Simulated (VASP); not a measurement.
Set up this calculation in VASP 6.6.1, as the native input.

```yaml
Task: single point
Functional: PBE
Potentials_or_basis: VASP PAW PBE potentials, release 64 (Co)
Cutoff: 600 eV
k_mesh: 4 × 4 × 2
Occupations: gaussian, width 0.1 eV
Spin: non-collinear spin, typed start
Starting_moments: "[[0.0, 0.0, 1.8], [0.0, 0.0, 1.8]] μB"
Dipole_correction: no
Further_INCAR_settings: ALGO = Normal; EDIFF = 1e-06; NBANDS = 30
```

The structure of Co lies in POSCAR:

```
Co
1.0
    2.5115435813      0.0000000000      0.0000000000
   -1.2557717906      2.1750605438      0.0000000000
    0.0000000000      0.0000000000      4.0763744843
Co
2
Direct
    0.3333333330      0.6666666670      0.2500000000
    0.6666666670      0.3333333330      0.7500000000
```

These files were run (other wordings do the same):

INCAR

```
PREC     = Accurate       # precision mode
ENCUT    = 600            # plane-wave cutoff, eV
EDIFF    = 1E-6           # SCF threshold, eV
ISMEAR   = 0              # smearing method
SIGMA    = 0.1            # smearing width, eV
LREAL    = False          # projectors in reciprocal space
LASPH    = True           # aspherical terms in the spheres
NELM     = 200            # most SCF steps
ALGO     = Normal         # electronic algorithm
ISIF     = 2              # what is computed and relaxed
LWAVE    = False          # write WAVECAR
LCHARG   = True           # write CHGCAR
LNONCOLLINEAR= True           # non-collinear magnetism
MAGMOM   = 0 0 1.8 0 0 1.8 # initial moments
LORBIT   = 11             # projections on sites
LMAXMIX  = 4              # l up to which the mixer works
GGA      = PE             # functional
LVHAR    = True         
NBANDS   = 30             # bands
GGA_COMPAT= False
```

KPOINTS

```
Automatic mesh
0
Gamma
  4 4 2
```

Potentials or basis: VASP PAW PBE potentials, release 64 (Co).

Command:

```sh
$ cat potpaw_PBE.64/Co/POTCAR > POTCAR
$ mpirun -np 1 vasp_ncl > vasp.out
```

It gave:

* Pressure: -4.4 GPa
* Band gap on the k mesh: zero (bands 18 and 19 overlap by 2.13 eV)
* Net moment: 3.37 μB per cell
* Valence electrons inside the program's atomic spheres: Co 8.23

Caveat: the k points lie up to 0.77 Å⁻¹ apart, too coarse for converged energies and pressures of a metal.

It used 100 s of CPU time on 1 thread of Intel Xeon 8481C, with other jobs on the host.
